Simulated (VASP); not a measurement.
# InP (Cm) in VASP: single point with PBE

Aim: the single point of InP with PBE.

All numbers are computed with VASP 6.6.1; they aren't measurements. Logs are shortened: lines on timing, memory, paths and dates and some standing lists are left out, and cuts for length are marked.

## 1. The cell of the first run

Symmetry: Cm, No. 8, monoclinic system. Conventional cell: a = 7.164 Å, b = 4.214 Å, c = 4.214 Å, α = 90.00°, β = 123.71°, γ = 90.00°. Within 3.4 Å of In (site symmetry m) lie 4 P at 2.56 to 2.60 Å. Within 3.4 Å of P (site symmetry m) lie 4 In at 2.56 to 2.60 Å.

## 2. Single point, PBE

INCAR

```
SYSTEM = InP
  PREC = Accurate
  ENCUT = 520
  EDIFF = 1E-6
  ISMEAR = 0
  SIGMA = 0.02
  LREAL = .False.
  LASPH = .True.
  NELM = 100
  ALGO = Normal
  ISIF = 2
  LWAVE = .False.
  LCHARG = .False.
  GGA = PE
  NBANDS = 26
```

KPOINTS

```
Automatic mesh
0
Gamma
  8 8 6
  0 0 0
```

POSCAR

```
InP
1.0
    2.9798940186      2.9798940186      0.0000000000
   -2.9798940186      2.9798940186      0.0000000000
    0.1685682614      0.1685682614      5.9597880372
In P
2 2
Direct
   -0.0044767812      0.0000000000      0.0001830311
    0.4955232188      0.5000000000      0.5001830311
    0.5044767812      0.0000000000      0.7498169689
    0.0044767812      0.5000000000      0.2498169689
```

Potentials or basis: VASP PAW PBE potentials, release 64 (In_d, P).

Launch:

```console
> cat potpaw_PBE.64/In_d/POTCAR potpaw_PBE.64/P/POTCAR > POTCAR
> mpirun -np 1 vasp_std > vasp.out
```

OUTCAR:

```text
SYSTEM = InP
   PREC = Accurate
   ENCUT = 520
   EDIFF = 1E-6
   ISMEAR = 0
   LREAL = .False.
   LASPH = .True.
   NELM = 100
   ISIF = 2
   GGA = PE

 ion  position               nearest neighbor table
   1  0.996  0.000  0.000-   3 2.56   4 2.58   4 2.58   3 2.60
   2  0.496  0.500  0.500-   4 2.56   3 2.58   3 2.58   4 2.60
   3  0.504  0.000  0.750-   1 2.56   2 2.58   2 2.58   1 2.60
   4  0.004  0.500  0.250-   2 2.56   1 2.58   1 2.58   2 2.60

  LATTYP: Found a simple monoclinic cell.
 ALAT       =     4.2142065355
 B/A-ratio  =     1.0000000000
 C/A-ratio  =     1.4153444810
 COS(beta)  =    -0.0399680383

  Lattice vectors:

 A1 = (   2.9798940186,   2.9798940186,   0.0000000000)
 A2 = (   2.9798940186,  -2.9798940186,   0.0000000000)
 A3 = (  -0.1685682614,  -0.1685682614,  -5.9597880372)

Analysis of symmetry for initial positions (statically):
=====================================================================
 Subroutine PRICEL returns following result:

  LATTYP: Found a base centered monoclinic cell.
 ALAT       =     7.1642290914
 B/A-ratio  =     0.5882288913
 C/A-ratio  =     0.5882288913
 COS(beta)  =    -0.5549536403

  Lattice vectors:

 A1 = (  -2.8956098879,   0.0842841307,   2.9798940186)
 A2 = (   0.0842841307,  -2.8956098879,   2.9798940186)
 A3 = (   2.9798940186,   2.9798940186,   0.0000000000)

   2 primitive cells build up your supercell.

 Routine SETGRP: Setting up the symmetry group for a
 simple monoclinic supercell.

 Subroutine GETGRP returns: Found  2 space group operations
 (whereof  2 operations were pure point group operations)
 out of a pool of  4 trial point group operations.

The static configuration has the point symmetry C_1h.

Analysis of symmetry for dynamics (positions and initial velocities):
=====================================================================
 Subroutine PRICEL returns following result:

  LATTYP: Found a base centered monoclinic cell.
 ALAT       =     7.1642290914
 B/A-ratio  =     0.5882288913
 C/A-ratio  =     0.5882288913
 COS(beta)  =    -0.5549536403

  Lattice vectors:

 A1 = (  -2.8956098879,   0.0842841307,   2.9798940186)
 A2 = (   0.0842841307,  -2.8956098879,   2.9798940186)
 A3 = (   2.9798940186,   2.9798940186,   0.0000000000)

[... 103 lines left out ...]
   ISPIN  =      1    spin polarized calculation?
   LNONCOLLINEAR =      F non collinear calculations
   LSORBIT =      F    spin-orbit coupling
   LASPH  =      T    aspherical Exc in radial PAW
   ENCUT  =  520.0 eV  38.22 Ry    6.18 a.u.   7.84  7.84 11.09*2*pi/ulx,y,z
   NELM   =    100;   NELMIN=  2; NELMDL= -5     # of ELM steps
   EDIFF  = 0.1E-05   stopping-criterion for ELM
   LREAL  =      F    real-space projection
   EDIFFG = 0.1E-04   stopping-criterion for IOM
   NSW    =      0    number of steps for IOM
   IBRION =     -1    ionic relax: 0-MD 1-quasi-New 2-CG
   NFREE  =      0    steps in history (QN), initial steepest desc. (CG)
   ISIF   =      2    stress and relaxation
   ISYM   =      2    0-nonsym 1-usesym 2-fastsym
   POTIM  = 0.5000    time-step for ionic-motion
   TEBEG  =    0.0;   TEEND  =   0.0 temperature during run
   PSTRESS=    0.0 pullay stress
   NELECT =      36.0000    total number of electrons
   NUPDOWN=      -1.0000    fix difference up-down
   EMIN   =  10.00;   EMAX   =-10.00  energy-range for DOS
   EFERMI =   0.00;   METHOD = LEGACY
   ISMEAR =     0;   SIGMA  =   0.02  broadening in eV -4-tet -1-fermi 0-gaus
   EFERMI_NEDOS =   21; number of points for ismear=-14 and -15
   IALGO  =     38    algorithm
   IMIX   =      4    mixing-type and parameters
     AMIX     =   0.40;   BMIX     =  1.00
     AMIX_MAG =   1.60;   BMIX_MAG =  1.00
  volume/ion in A,a.u.               =      26.46       178.57
  Fermi-wavevector in a.u.,A,eV,Ry     =   1.142760  2.159502 17.767839  1.305899
  Thomas-Fermi vector in A             =   2.279457
   LORBIT       =      0    0 simple, 1 ext, 2 COOP (PROOUT), +10 PAW based schemes
   GGA     = PE    functional components
   LHFCALC =     F    Hartree Fock is set to
   AEXX    =    0.0000 exact exchange contribution
   IVDW    =     0    specifies the selected vdW correction
   LEPSILON=     F    determine dielectric tensor
   LRPA    =     F    only Hartree local field effects (RPA)
 non-spin polarized calculation
 Gauss-broadening in eV      SIGMA  =   0.02
  energy-cutoff  :      520.00
  volume of cell :      105.84
 maximum number of plane-waves:      2870
   NGX = 15   NGY = 15   NGZ = 23

 number of electron      36.0000008 magnetization

 Free energy of the ion-electron system (eV)
  ---------------------------------------------------
  ext. energy  EPLUGINS =         0.00000000
  ---------------------------------------------------
  free energy    TOTEN  =       -16.79345756 eV

  energy without entropy =      -16.79345756  energy(sigma->0) =      -16.79345756

 E-fermi :   4.8658     XC(G=0):  -9.0639

 val. band max:        4.7644788553   @ k =   0.0000   0.0000   0.0000
 cond. band min:       5.0762611772   @ k =   0.0000   0.0000   0.0000
 fundamental gap:      0.3117823218
 Fermi energy:         4.8658469038

 k-point     1 :       0.0000    0.0000    0.0000
  band No.  band energies     occupation
      1      -9.5960      2.00000
      2      -9.4418      2.00000
      3      -9.4404      2.00000
      4      -9.4382      2.00000
      5      -9.3550      2.00000
      6      -9.3530      2.00000
[... 685 lines left out ...]
     25      13.2959      0.00000
     26      13.2964      0.00000

 [... further k-points ...]

------------------------ aborting loop because EDIFF is reached ----------------------------------------

  FORCE on cell =-STRESS in cart. coord.  units (eV):
  Direction    XX          YY          ZZ          XY          YZ          ZX
  --------------------------------------------------------------------------------------
  -------------------------------------------------------------------------------------
  Total       -0.0570865     -0.0570865     -0.0060851     -0.0386191     -0.7721657     -0.7721656
  in kB       -0.8641346     -0.8641346     -0.0921112     -0.5845885    -11.6884957    -11.6884947
  external PRESSURE =      -0.6067935 kB  Pullay stress =       0.0000000 kB

 VOLUME and BASIS-vectors are now :
 -----------------------------------------------------------------------------
  energy-cutoff  :      520.00
  volume of cell :      105.84
      direct lattice vectors                 reciprocal lattice vectors
     2.979894019  2.979894019  0.000000000     0.167791202  0.167791202 -0.009491704
    -2.979894019  2.979894019  0.000000000    -0.167791202  0.167791202  0.000000000
     0.168568261  0.168568261  5.959788037     0.000000000  0.000000000  0.167791202

 POSITION                                       TOTAL-FORCE (eV/Angst)
 -----------------------------------------------------------------------------------
      2.96658      2.96658      0.00109         0.001106      0.001106     -0.000039
      0.07097      3.05087      2.98098         0.001106      0.001106     -0.000039
      1.62968      1.62968      4.46875        -0.001106     -0.001106      0.000039
     -1.43450      1.54540      1.48886        -0.001106     -0.001106      0.000039
 -----------------------------------------------------------------------------------
    total drift:                                0.001151      0.001151     -0.000278

  FREE ENERGIE OF THE ION-ELECTRON SYSTEM (eV)
  ---------------------------------------------------
  free  energy   TOTEN  =       -16.7934575592 eV

  energy  without entropy=      -16.7934575592  energy(sigma->0) =      -16.79345756
```

OSZICAR:

```text
N       E                     dE             d eps       ncg     rms          rms(c)
DAV:   1     0.298007636467E+03    0.29801E+03   -0.16378E+04  6760   0.154E+03
DAV:   2     0.129115458182E+02   -0.28510E+03   -0.27610E+03  6860   0.374E+02
DAV:   3    -0.163185329483E+02   -0.29230E+02   -0.28845E+02  8594   0.134E+02
DAV:   4    -0.175327718299E+02   -0.12142E+01   -0.12107E+01  8254   0.280E+01
DAV:   5    -0.175985837734E+02   -0.65812E-01   -0.65800E-01 10544   0.594E+00    0.749E+00
DAV:   6    -0.168279331441E+02    0.77065E+00   -0.13650E+00  9312   0.151E+01    0.438E+00
DAV:   7    -0.167943589433E+02    0.33574E-01   -0.57181E-01 10512   0.405E+00    0.172E+00
DAV:   8    -0.167927333821E+02    0.16256E-02   -0.60075E-02  9858   0.265E+00    0.550E-01
DAV:   9    -0.167929989559E+02   -0.26557E-03   -0.93018E-03  9486   0.135E+00    0.196E-01
DAV:  10    -0.167932337739E+02   -0.23482E-03   -0.98903E-04  9128   0.292E-01    0.137E-01
DAV:  11    -0.167934566782E+02   -0.22290E-03   -0.62538E-04  8256   0.165E-01    0.979E-02
DAV:  12    -0.167934553824E+02    0.12959E-05   -0.42994E-05  7752   0.413E-02    0.424E-02
DAV:  13    -0.167934568126E+02   -0.14302E-05   -0.55958E-06  7496   0.116E-02    0.197E-02
DAV:  14    -0.167934575592E+02   -0.74661E-06   -0.16748E-06  6302   0.121E-02
   1 F= -.16793458E+02 E0= -.16793458E+02  d E =-.204957E-15
```

Wall time 2.7 min (1 thread of Intel Xeon 6975P-C (Granite Rapids), shared host); peak memory 0.41 GiB.

Results:

| Quantity | Value |
| --- | --- |
| Free energy | -16.7935 eV |
| Pressure | -0.1 GPa |
| Band gap on the k mesh | 0.31 eV |

Stress tensor (GPa, compression positive):
```
-0.09 -0.06 -1.17
-0.06 -0.09 -1.17
-1.17 -1.17 -0.01
```

Caveat: semilocal functionals underestimate gaps, and a narrow one can read as zero; spin-orbit coupling is left out, which moves the levels of the heavy elements.
